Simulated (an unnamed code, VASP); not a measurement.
## Two plane-wave programs on Na

```xyz
2
Lattice="3.6691 0.0000 0.0000 -1.8346 3.1776 0.0000 0.0000 0.0000 5.8982" Properties=species:S:1:pos:R:3 pbc="T T T"
Na   -0.4729    2.1184    1.4745
Na    2.3075    1.0592    4.4236
```

Change from the starting cell: mode 4 frozen in at -0.467 Å, equal normal strain along x and y +0.0133.

Alike in both runs: task single point; functional LDA; k mesh 15 × 15 × 8; occupations gaussian, width 0.15 eV; no spin polarisation.

```csv
,VASP,unnamed code
version,VASP 6.6.1,unnamed code
potentials or method,"VASP PAW LDA potentials, release 64 (Na_pv)","scalar-relativistic, plane waves, PAW"
plane-wave cutoff (eV),520,520
valence electrons in the cell,14,18
```

The unnamed code gave:

* gap on the k mesh at the Fermi level (eV): none
* pressure (GPa): -0.1
* traceless stress, the component that is largest in VASP (GPa): 0.71
* rms of the force components (eV/Å): 0.074

Problem. What did VASP give for the same quantities?

Solution. gap on the k mesh at the Fermi level (eV): none; pressure (GPa): -0.2; traceless stress, the component that is largest in VASP (GPa): 0.71; rms of the force components (eV/Å): 0.074.

LDA's correlation is that of Perdew and Zunger in VASP and of Perdew and Wang (1992) in the unnamed code. Atom by atom the forces differ by 0.000 eV/Å (rms over components). A gap of «none» marks a metal or a gap that the smearing closes. VASP's potentials hold 14 valence electrons a cell and the unnamed code's 18, so a difference there can come from the potentials and not from the codes.

Cost of the runs:

- unnamed code: 67 s of wall time on 1 thread of an Arm Neoverse N1, started by `dft run input.yaml --threads 1 --pin off --max-ram 2048MiB --backend cpu --events-out ev --progress --plain --runs-dir out`.

Each time is that of a single run on a host shared with other jobs, which can slow it. A time includes anything else that the run computed. The unnamed code was a development build. These times show the scale of the cost.
